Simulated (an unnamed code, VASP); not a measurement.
Two plane-wave programs on CsI

```
Cs I
1.0
     4.66602    0.00000    0.00000
     0.00000    4.66602    0.00000
     0.00000    0.00000    4.66602
Cs I
1 1
Cartesian
  0.0000 0.0000 0.0000
  2.3330 2.3330 2.3330
```

Alike in both runs: task relaxation of cell and atoms; functional LDA; k mesh 6 × 6 × 6; occupations gaussian, width 0.02 eV; no spin polarisation.

|  | VASP | unnamed code |
| --- | --- | --- |
| version | VASP 6.6.1 | unnamed code |
| potentials or method | VASP PAW LDA potentials, release 64 (Cs_sv, I), cutoff 500 eV | scalar-relativistic, plane waves, PAW |
| valence electrons in the cell | 16 | 26 |

The unnamed code gave:

| Item | Value |
| --- | --- |
| gap on the k mesh at the Fermi level, each at its own relaxed structure (eV) | 3.81 |
| relaxed volume (Å³/atom) | 42.66 |
| relaxed cell length with the largest relative difference (Å) | 4.402 |

What did VASP give for the same quantities?

gap on the k mesh at the Fermi level, each at its own relaxed structure (eV): 3.78; relaxed volume (Å³/atom): 42.85; relaxed cell length with the largest relative difference (Å): 4.409.

LDA's correlation is that of Perdew and Zunger in VASP and of Perdew and Wang (1992) in the unnamed code. VASP's potentials hold 16 valence electrons a cell and the unnamed code's 26, so a difference there can come from the potentials and not from the codes.

Neither program's run includes spin-orbit coupling. Noted on VASP's run: the volume moved by over 15 %.

Cost of the runs:

- unnamed code: 14 s of wall time on 1 thread of an Arm Neoverse V1, started by `dft run input.yaml --threads 1 --pin off --max-ram 2560MiB --backend cpu --events-out ev --progress --plain --runs-dir out`.

Each time is that of a single run on a host shared with other jobs, which can slow it. The unnamed code's time covers its whole relaxation, of 6 steps. The unnamed code was a development build.
